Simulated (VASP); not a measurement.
# TiO2 (I4_1/amd) in VASP: single point with PBE

Aim: the single point of TiO2 with PBE.

All numbers are computed with VASP 6.6.1; they aren't measurements. Logs are shortened: lines on timing, memory, paths and dates and some standing lists are left out, and cuts for length are marked.

### Step 1. The cell of the first run

Symmetry: I4_1/amd, No. 141, tetragonal system. Conventional cell: a = 3.775 Å, b = 3.775 Å, c = 9.537 Å, α = 90.00°, β = 90.00°, γ = 90.00°. Within 2.6 Å of Ti (site symmetry -4m2) lie 6 O at 1.93 to 1.98 Å. Within 2.6 Å of O (site symmetry 2mm) lie 3 Ti at 1.93 to 1.98 Å and 2 O at 2.46 Å.

### Step 2. Single point, PBE

Input file INCAR:

```
ALGO = Normal
EDIFF = 1E-6
ENCUT = 600
GGA = PE
GGA_COMPAT = False
ISIF = 2
ISMEAR = 0
LASPH = True
LCHARG = True
LELF = True
LREAL = False
LVHAR = True
LWAVE = False
NBANDS = 33
NELM = 120
PREC = Accurate
SIGMA = 0.02
```

Input file KPOINTS:

```
k-points
0
Gamma
  8 8 8
```

Input file POSCAR:

```
TiO2
1.0
   -1.8876820313      1.8876820313      4.7685282088
    1.8876820313     -1.8876820313      4.7685282088
    1.8876820313      1.8876820313     -4.7685282088
Ti O
2 4
Direct
    0.0000000000      0.0000000000      0.0000000000
    0.7500000000      0.2500000000      0.5000000000
    0.2079497188      0.2079497188      0.0000000000
    0.9579497188      0.4579497188      0.5000000000
    0.5420502812      0.0420502812      0.5000000000
    0.7920502812      0.7920502812      0.0000000000
```

Potentials or basis: VASP PAW PBE potentials, release 64 (Ti_sv, O).

The run is started by

```sh
> cat potpaw_PBE.64/Ti_sv/POTCAR potpaw_PBE.64/O/POTCAR > POTCAR
> mpirun -np 1 vasp_std > vasp.out
```

OUTCAR:

```text
EDIFF = 1E-6
   ENCUT = 600
   GGA = PE
   ISIF = 2
   ISMEAR = 0
   LASPH = True
   LREAL = False
   NELM = 120
   PREC = Accurate

 ion  position               nearest neighbor table
   1  0.000  0.000  0.000-   5 1.93   4 1.93   5 1.93   4 1.93   3 1.98   6 1.98
   2  0.750  0.250  0.500-   6 1.93   3 1.93   6 1.93   3 1.93   4 1.98   5 1.98
   3  0.208  0.208  0.000-   2 1.93   2 1.93   1 1.98
   4  0.958  0.458  0.500-   1 1.93   1 1.93   2 1.98
   5  0.542  0.042  0.500-   1 1.93   1 1.93   2 1.98
   6  0.792  0.792  0.000-   2 1.93   2 1.93   1 1.98

  LATTYP: Found a body centered tetragonal cell.
 ALAT       =     3.7753640626
 C/A-ratio  =     2.5261289400

  Lattice vectors:

 A1 = (  -1.8876820313,   1.8876820313,   4.7685282088)
 A2 = (   1.8876820313,  -1.8876820313,   4.7685282088)
 A3 = (   1.8876820313,   1.8876820313,  -4.7685282088)

Analysis of symmetry for initial positions (statically):
=====================================================================
 Subroutine PRICEL returns:
 Original cell was already a primitive cell.

 Routine SETGRP: Setting up the symmetry group for a
 body centered tetragonal supercell.

 Subroutine GETGRP returns: Found 16 space group operations
 (whereof  8 operations were pure point group operations)
 out of a pool of 16 trial point group operations.

The static configuration has the point symmetry D_2d.
 The point group associated with its full space group is D_4h.

Analysis of symmetry for dynamics (positions and initial velocities):
=====================================================================
 Subroutine PRICEL returns:
 Original cell was already a primitive cell.

 Routine SETGRP: Setting up the symmetry group for a
 body centered tetragonal supercell.

 Subroutine GETGRP returns: Found 16 space group operations
 (whereof  8 operations were pure point group operations)
 out of a pool of 16 trial point group operations.

The dynamic configuration has the point symmetry D_2d.
 The point group associated with its full space group is D_4h.

 Subroutine INISYM returns: Found 16 space group operations
 (whereof  8 operations are pure point group operations),
 and found     1 'primitive' translations

[... 101 lines left out ...]
   NELM   =    120;   NELMIN=  2; NELMDL= -5     # of ELM steps
   EDIFF  = 0.1E-05   stopping-criterion for ELM
   LREAL  =      F    real-space projection
   EDIFFG = 0.1E-04   stopping-criterion for IOM
   NSW    =      0    number of steps for IOM
   IBRION =     -1    ionic relax: 0-MD 1-quasi-New 2-CG
   NFREE  =      0    steps in history (QN), initial steepest desc. (CG)
   ISIF   =      2    stress and relaxation
   ISYM   =      2    0-nonsym 1-usesym 2-fastsym
   POTIM  = 0.5000    time-step for ionic-motion
   TEBEG  =    0.0;   TEEND  =   0.0 temperature during run
   PSTRESS=    0.0 pullay stress
   NELECT =      48.0000    total number of electrons
   NUPDOWN=      -1.0000    fix difference up-down
   EMIN   =  10.00;   EMAX   =-10.00  energy-range for DOS
   EFERMI =   0.00;   METHOD = LEGACY
   ISMEAR =     0;   SIGMA  =   0.02  broadening in eV -4-tet -1-fermi 0-gaus
   EFERMI_NEDOS =   21; number of points for ismear=-14 and -15
   IALGO  =     38    algorithm
   IMIX   =      4    mixing-type and parameters
     AMIX     =   0.40;   BMIX     =  1.00
     AMIX_MAG =   1.60;   BMIX_MAG =  1.00
  volume/ion in A,a.u.               =      11.33        76.44
  Fermi-wavevector in a.u.,A,eV,Ry     =   1.457878  2.754990 28.917942  2.125409
  Thomas-Fermi vector in A             =   2.574628
   LORBIT       =      0    0 simple, 1 ext, 2 COOP (PROOUT), +10 PAW based schemes
   GGA     = PE    functional components
   LHFCALC =     F    Hartree Fock is set to
   AEXX    =    0.0000 exact exchange contribution
   IVDW    =     0    specifies the selected vdW correction
   LEPSILON=     F    determine dielectric tensor
   LRPA    =     F    only Hartree local field effects (RPA)
 non-spin polarized calculation
 Gauss-broadening in eV      SIGMA  =   0.02
  energy-cutoff  :      600.00
  volume of cell :       67.97
 maximum number of plane-waves:      2292
 NGX is ok and might be reduce to    48
   NGX = 21   NGY = 21   NGZ = 21

 number of electron      47.9999997 magnetization

 Free energy of the ion-electron system (eV)
  ---------------------------------------------------
  ext. energy  EPLUGINS =         0.00000000
  ---------------------------------------------------
  free energy    TOTEN  =       -53.82911111 eV

  energy without entropy =      -53.82911111  energy(sigma->0) =      -53.82911111

 E-fermi :   3.4831     XC(G=0): -10.7480

 val. band max:        3.3883032523   @ k =  -0.3750   0.3750   0.0000
 cond. band min:       5.5425392798   @ k =   0.0000   0.0000   0.0000
 fundamental gap:      2.1542360275
 Fermi energy:         3.4831062832

 k-point     1 :       0.0000    0.0000    0.0000
  band No.  band energies     occupation
      1     -52.9594      2.00000
      2     -52.8991      2.00000
      3     -29.4281      2.00000
      4     -29.1867      2.00000
      5     -29.1867      2.00000
      6     -29.1155      2.00000
[... 853 lines left out ...]
     32      10.0836      0.00000
     33      10.6842      0.00000

 [... further k-points ...]

------------------------ aborting loop because EDIFF is reached ----------------------------------------

  FORCE on cell =-STRESS in cart. coord.  units (eV):
  Direction    XX          YY          ZZ          XY          YZ          ZX
  --------------------------------------------------------------------------------------
  -------------------------------------------------------------------------------------
  Total        2.5822674      2.5822674      2.7790900      0.0000000      0.0000000      0.0000000
  in kB       60.8709068     60.8709068     65.5105385      0.0000000      0.0000000      0.0000000
  external PRESSURE =      62.4174507 kB  Pullay stress =       0.0000000 kB

 VOLUME and BASIS-vectors are now :
 -----------------------------------------------------------------------------
  energy-cutoff  :      600.00
  volume of cell :       67.97
      direct lattice vectors                 reciprocal lattice vectors
    -1.887682031  1.887682031  4.768528209     0.000000000  0.264875118  0.104854156
     1.887682031 -1.887682031  4.768528209     0.264875118  0.000000000  0.104854156
     1.887682031  1.887682031 -4.768528209     0.264875118  0.264875118  0.000000000

 POSITION                                       TOTAL-FORCE (eV/Angst)
 -----------------------------------------------------------------------------------
      0.00000      0.00000      0.00000        -0.000000     -0.000000      0.000000
     -0.00000      1.88768      2.38426        -0.000000     -0.000000      0.000000
      0.00000      0.00000      1.98323        -0.000000      0.000000      0.097045
     -0.00000      1.88768      4.36749         0.000000     -0.000000      0.097045
      0.00000      1.88768      0.40104         0.000000     -0.000000     -0.097045
      0.00000      0.00000      7.55383        -0.000000      0.000000     -0.097045
 -----------------------------------------------------------------------------------
    total drift:                               -0.000000     -0.000000      0.000000

  FREE ENERGIE OF THE ION-ELECTRON SYSTEM (eV)
  ---------------------------------------------------
  free  energy   TOTEN  =       -53.8291111077 eV

  energy  without entropy=      -53.8291111077  energy(sigma->0) =      -53.82911111
```

stdout:

```text
POSCAR found type information on POSCAR TiO
 POSCAR found :  2 types and       6 ions
 scaLAPACK will be used
 LDA part: xc-table for (Slater+PW92), standard interpolation
 POSCAR, INCAR and KPOINTS ok, starting setup
 FFT: planning ... GRIDC
 FFT: planning ... GRID_SOFT
 FFT: planning ... GRID
 WAVECAR not read
 entering main loop
```

It took 4.8 min on 1 thread of Intel Xeon (Emerald Rapids), shared host; peak memory 0.4 GiB.

Results:

* Free energy: -53.8291 eV
* Pressure: 6.2 GPa
* Largest force: 0.097 eV/Å
* Band gap on the k mesh: 2.15 eV (least direct gap 2.46 eV)

Forces in eV/Å, atoms in the order of the input:
```
Ti   0.000  0.000  0.000
Ti   0.000  0.000  0.000
O    0.000  0.000  0.097
O    0.000  0.000  0.097
O    0.000  0.000 -0.097
O    0.000  0.000 -0.097
```

Levels at points of the mesh, in eV from the valence-band top:
| k point | band 21 | band 22 | band 23 | band 24 | band 25 | band 26 | band 27 | band 28 |
| --- | --- | --- | --- | --- | --- | --- | --- | --- |
| (0.00, 0.00, 0.00) | -0.74 | -0.74 | -0.44 | -0.44 | 2.15 | 2.89 | 4.05 | 4.05 |
| (0.50, 0.00, 0.00) | -1.93 | -0.92 | -0.81 | -0.61 | 3.29 | 3.60 | 3.61 | 3.70 |
| (0.50, 0.50, 0.00) | -2.04 | -2.04 | 0.00 | 0.00 | 3.38 | 3.38 | 3.86 | 3.86 |
| (0.50, 0.50, 0.50) | -1.23 | -1.23 | -0.09 | -0.09 | 2.51 | 2.51 | 3.82 | 3.82 |

Caveat: the cell stands under pressure. A k mesh can miss the band edges.
